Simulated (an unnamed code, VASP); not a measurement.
# One calculation of MoSeS, two programs

The input INCAR:

```
SYSTEM = MoSeS
PREC = Accurate
ENCUT = 400
EDIFF = 1E-6
ISMEAR = 0
SIGMA = 0.04
LREAL = .False.
LASPH = .True.
NELM = 120
ALGO = Normal
ISIF = 2
LWAVE = .False.
LCHARG = .False.
LDIPOL = .True.
IDIPOL = 3
DIPOL = 0.5 0.5 0.646
GGA = PS
IVDW = 13
NBANDS = 20
GGA_COMPAT = .False.
NELMDL = -8
```

Contents of KPOINTS:

```
Automatic mesh
0
Gamma
  12 12 1
  0 0 0
```

File POSCAR:

```
MoSeS
1.0
    3.1854289375      0.0000000000      0.0000000000
   -1.5927144687      2.7586623818      0.0000000000
    0.0000000000      0.0000000000     25.1626816510
S Mo Se
1 1 1
Direct
    0.3333333333      0.6666666667      0.5815545351
    0.6666666667      0.3333333333      0.6436939129
    0.3333333333      0.6666666667      0.7114532585
```

Input for the unnamed code:

```yaml
crystal:
  lattice:
    - [3.1854289375, 0.0, 0.0]
    - [-1.5927144687, 2.7586623818, 0.0]
    - [0.0, 0.0, 25.162681651]
  atoms:
    - { symbol: S, position: [0.3333333333, 0.6666666667, 0.5815545351] }
    - { symbol: Mo, position: [0.6666666667, 0.3333333333, 0.6436939129] }
    - { symbol: Se, position: [0.3333333333, 0.6666666667, 0.7114532585] }
basis:
  ecutwfc: 420
kpoints:
  mp_grid: { grid: [12, 12, 1] }
hamiltonian:
  xc: pbesol
  dispersion: d4
  pseudopotentials: { kind: paw, paw: { folder: soft_1 } }
scf:
  occupations: { method: gaussian, width: 0.04 }
  n_extra_bands: 7
  max_iter: 160
output:
  forces: true
  eigenvalues: true
  write_density: true
  write_potential: true
  elf: true
  volumetric_format: npy
efield:
  axis: 3
  dipole_correction: true
```

Alike in both runs: task single point; functional PBEsol; dispersion D4; k mesh 12 × 12 × 1; occupations gaussian, width 0.04 eV; no spin polarisation.

|  | VASP | unnamed code |
| --- | --- | --- |
| version | VASP 6.6.1 | unnamed code |
| potentials or method | VASP PAW PBE potentials, release 64 (S, Mo_sv, Se), cutoff 400 eV | scalar-relativistic, plane waves, PAW |
| valence electrons in the cell | 26 | 36 |

```csv
,VASP,unnamed code,unnamed code less VASP
gap on the k mesh at the Fermi level (eV),1.67,1.67,-0.003
least direct gap on the mesh (eV),1.79,1.79,-0.002
rms of the force components (eV/Å),0.263,0.257,-0.0062
```

VASP's potentials were made for PBE, not for PBEsol, and the unnamed code warns of the same on its side. Atom by atom the forces differ by 0.022 eV/Å (rms over components). VASP's potentials hold 26 valence electrons a cell and the unnamed code's 36, so a difference there can come from the potentials and not from the codes.

How long it took:

- unnamed code: 6.5 s of wall time on 4 threads of an AMD EPYC (Zen 3), started by `dft run input.yaml --threads 4 --pin off --max-ram 10240MiB --backend cpu --events-out ev --progress --plain --runs-dir out`.

Each time is that of a single run on a shared host, so it is rough. A time includes anything else that the run computed. The unnamed code was a development build. These times show the scale of the cost.
